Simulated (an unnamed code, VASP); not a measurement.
# One calculation of GaP4, two programs

INCAR

```
ALGO = Normal ; EDIFF = 1E-6
EDIFFG = -0.04 ; ENCUT = 600
GGA = PE ; IBRION = 2
ISIF = 3 ; ISMEAR = 0
LASPH = True ; LCHARG = False
LREAL = False ; LWAVE = False
NELM = 60 ; NSW = 90
PREC = Accurate ; SIGMA = 0.1
```

KPOINTS

```
k-points
0
Gamma
  4 4 4
```

POSCAR

```
GaP4
1.0
    0.0000000000      3.9103238500      3.9103238500
    3.9103238500      0.0000000000      3.9103238500
    3.9103238500      3.9103238500      0.0000000000
Ga P
1 4
Direct
    0.5000000000      0.5000000000      0.5000000000
    0.3416852300      0.3416852300      0.3416852300
    0.3416852300      0.3416852300      0.9749443000
    0.3416852300      0.9749443000      0.3416852300
    0.9749443000      0.3416852300      0.3416852300
```

Input for the unnamed code:

```yaml
crystal:
  lattice:
    - [0.0, 3.91032385, 3.91032385]
    - [3.91032385, 0.0, 3.91032385]
    - [3.91032385, 3.91032385, 0.0]
  atoms:
    - { symbol: Ga, position: [0.5, 0.5, 0.5] }
    - { symbol: P, position: [0.34168523, 0.34168523, 0.34168523] }
    - { symbol: P, position: [0.34168523, 0.34168523, 0.9749443] }
    - { symbol: P, position: [0.34168523, 0.9749443, 0.34168523] }
    - { symbol: P, position: [0.9749443, 0.34168523, 0.34168523] }
basis:
  ecutwfc: 420
kpoints:
  mp_grid: { grid: [4, 4, 4] }
hamiltonian:
  xc: pbe
scf:
  occupations: { method: gaussian, width: 0.1 }
  lower_state_search: "off"
output:
  forces: true
  stress: true
  eigenvalues: true
relax:
  adjacent_minimum: "off"
  f_tol: 0.04
  max_steps: 70
  cell: { stress_tol: 0.4 }
```

Alike in both runs: task relaxation of cell and atoms; functional PBE; k mesh 4 × 4 × 4; occupations gaussian, width 0.1 eV; no spin polarisation.

```csv
,VASP,unnamed code
version,VASP 6.6.1,unnamed code
potentials or method,"VASP PAW PBE potentials, release 64 (Ga_d, P)","scalar-relativistic, plane waves, PAW"
plane-wave cutoff (eV),600,420
valence electrons in the cell,33,33
```

|  | VASP | unnamed code | unnamed code less VASP |
| --- | --- | --- | --- |
| gap on the k mesh at the Fermi level, each at its own relaxed structure (eV) | none | none | - |
| relaxed volume (Å³/atom) | 47.73 | 48.48 | +0.750 |
| relaxed length of the cell vector where the two differ most in proportion (Å) | 6.963 | 6.999 | +0.0363 |

A gap of «none» marks a metal or a gap that the smearing closes.

Noted on VASP's run: the volume moved by over 15 %.

Run times:

|  | unnamed code | VASP |
| --- | --- | --- |
| wall time | 12 s | not given |
| run on | 1 thread | 1 core |
| processor | AMD EPYC 9R45 (Zen 5) | Intel Xeon 6975P-C (Granite Rapids) |
| launch command | `dft run input.yaml --threads 1 --pin off --max-ram 2560MiB --backend cpu --events-out ev --progress --plain --runs-dir out` | `mpirun -np 1 vasp_std > vasp.out` |

Each time is that of a single run on a host shared with other jobs, which can slow it. The unnamed code's time covers its whole relaxation, of 11 steps. The unnamed code was a development build.
